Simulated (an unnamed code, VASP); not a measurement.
**Cd in VASP and in the unnamed code**

```
Cd
1.0
     2.88186    0.00000    0.00000
    -1.44093    2.49577    0.00000
     0.00000    0.00000    5.63837
Cd
2
Direct
  0.33333 0.66667 0.25000
  0.66667 0.33333 0.75000
```

Alike in both runs: task single point; functional LDA; k mesh 13 × 13 × 6; occupations methfessel-paxton of order 1, width 0.03 eV; no spin polarisation.

|  | VASP | unnamed code |
| --- | --- | --- |
| version | VASP 6.6.1 | unnamed code |
| potentials or method | VASP PAW LDA potentials, release 64 (Cd_sv_GW) | plane waves (420 eV) with PAW, scalar-relativistic |
| plane-wave cutoff (eV) | 630 | 420 |
| valence electrons in the cell | 40 | 40 |

VASP gave:

- pressure (GPa): 0.0
- traceless stress, the component that is largest in VASP (GPa): -2.25

What did the unnamed code give for the same quantities?

Pressure (GPa): 0.0; traceless stress, the component that is largest in VASP (GPa): -2.11.

The unnamed code warns that its potentials were made for another functional, while VASP's fit it. LDA's correlation is that of Perdew and Zunger in VASP and of Perdew and Wang (1992) in the unnamed code.

How long it took:

|  | VASP | unnamed code |
| --- | --- | --- |
| wall time | not given | 3.2 s |
| run on | 1 core | 2 threads |
| processor | Intel Xeon Platinum 8375C (Ice Lake) | Intel Xeon Platinum 8375C (Ice Lake) |
| launch command | `mpirun -np 1 vasp_std > vasp.out` | `dft run input.yaml --threads 2 --pin off --max-ram 5120MiB --backend cpu --events-out ev --progress --plain --runs-dir out` |

Each run was timed once on a host shared with other jobs, which can slow it. A run may also have computed things that aren't shown. The unnamed code was a development build.
